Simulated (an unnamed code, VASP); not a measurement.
**EuO in VASP and in the unnamed code**

File POSCAR:

```
EuO
1.0
    0.0000000000      2.5238312015      2.5238312015
    2.5238312015      0.0000000000      2.5238312015
    2.5238312015      2.5238312015      0.0000000000
Eu O
1 1
Direct
    0.0000000000      0.0000000000      0.0000000000
    0.5000000000      0.5000000000      0.5000000000
```

Contents of INCAR.step1:

```
SYSTEM = EuO
PREC     = Accurate       ! precision mode
ENCUT    = 800            ! plane-wave cutoff, eV
ISMEAR   = 0              ! smearing method
SIGMA    = 0.05           ! smearing width, eV
LREAL    = .FALSE.        ! projectors in reciprocal space
LASPH    = .TRUE.         ! aspherical terms in the spheres
NELM     = 200            ! most SCF steps
NBANDS   = 18             ! bands
GGA      = PE             ! functional
ALGO     = Normal         ! electronic algorithm
EDIFF    = 1E-5           ! SCF threshold, eV
LWAVE    = .TRUE.         ! write WAVECAR
LCHARG   = .FALSE.        ! write CHGCAR
GGA_COMPAT= .FALSE.      
LMAXMIX  = 6              ! l up to which the mixer works
```

File INCAR.step2:

```
SYSTEM = EuO
PREC     = Accurate       ! precision mode
ENCUT    = 800            ! plane-wave cutoff, eV
EDIFF    = 1E-6           ! SCF threshold, eV
ISMEAR   = 0              ! smearing method
SIGMA    = 0.05           ! smearing width, eV
LREAL    = .FALSE.        ! projectors in reciprocal space
LASPH    = .TRUE.         ! aspherical terms in the spheres
NELM     = 200            ! most SCF steps
ALGO     = Normal         ! electronic algorithm
ISIF     = 2              ! what is computed and relaxed
LWAVE    = .FALSE.        ! write WAVECAR
LCHARG   = .FALSE.        ! write CHGCAR
METAGGA  = R2SCAN         ! meta-GGA
LMIXTAU  = .TRUE.       
NBANDS   = 18             ! bands
ISTART   = 1            
GGA_COMPAT= .FALSE.      
LMAXMIX  = 6              ! l up to which the mixer works
```

KPOINTS

```
Automatic mesh
0
G
  12 12 12
  0 0 0
```

Input for the unnamed code:

```yaml
crystal:
  lattice:
    - [0.0, 2.5238312015, 2.5238312015]
    - [2.5238312015, 0.0, 2.5238312015]
    - [2.5238312015, 2.5238312015, 0.0]
  atoms:
    - { symbol: Eu, position: [0.0, 0.0, 0.0] }
    - { symbol: O, position: [0.5, 0.5, 0.5] }
basis:
  ecutwfc: 500
  ecutrho_ratio: 4
kpoints:
  mp_grid: { grid: [12, 12, 12] }
hamiltonian:
  xc: r2scan
scf:
  occupations: { method: gaussian, width: 0.05 }
output:
  forces: true
  stress: true
  eigenvalues: true
```

Alike in both runs: task single point; functional r2SCAN; k mesh 12 × 12 × 12; occupations gaussian, width 0.05 eV; no spin polarisation.

|  | VASP | unnamed code |
| --- | --- | --- |
| version | VASP 6.6.1 | unnamed code |
| potentials or method | VASP PAW PBE potentials, release 64 (Eu, O) | scalar-relativistic, plane waves, PAW |
| plane-wave cutoff (eV) | 800 | 500 |
| valence electrons in the cell | 23 | 23 |

```tsv
	VASP	unnamed code	unnamed code less VASP
gap on the k mesh at the Fermi level (eV)	none	none	-
pressure (GPa)	-10.6	-8.8	+1.71
```

VASP's potentials were made for PBE, not for r2SCAN. A gap of «none» marks a metal or a gap that the smearing closes. The unnamed code's warnings: look outside group.

Neither program's run includes spin-orbit coupling.

Time and hardware:

|  | VASP | unnamed code |
| --- | --- | --- |
| wall time | not given | 17 s |
| run on | 1 core | 4 threads |
| processor | AMD EPYC 7R43 (Zen 3) | Arm Neoverse V1 |
| launch command | `mpirun -np 1 vasp_std > vasp.out` | `dft run input.yaml --threads 4 --pin off --max-ram 10240MiB --backend cpu --events-out ev --progress --plain --runs-dir out` |

Each run was timed once on a shared host, so it is rough. A run may also have computed things that aren't shown. The unnamed code was a development build.
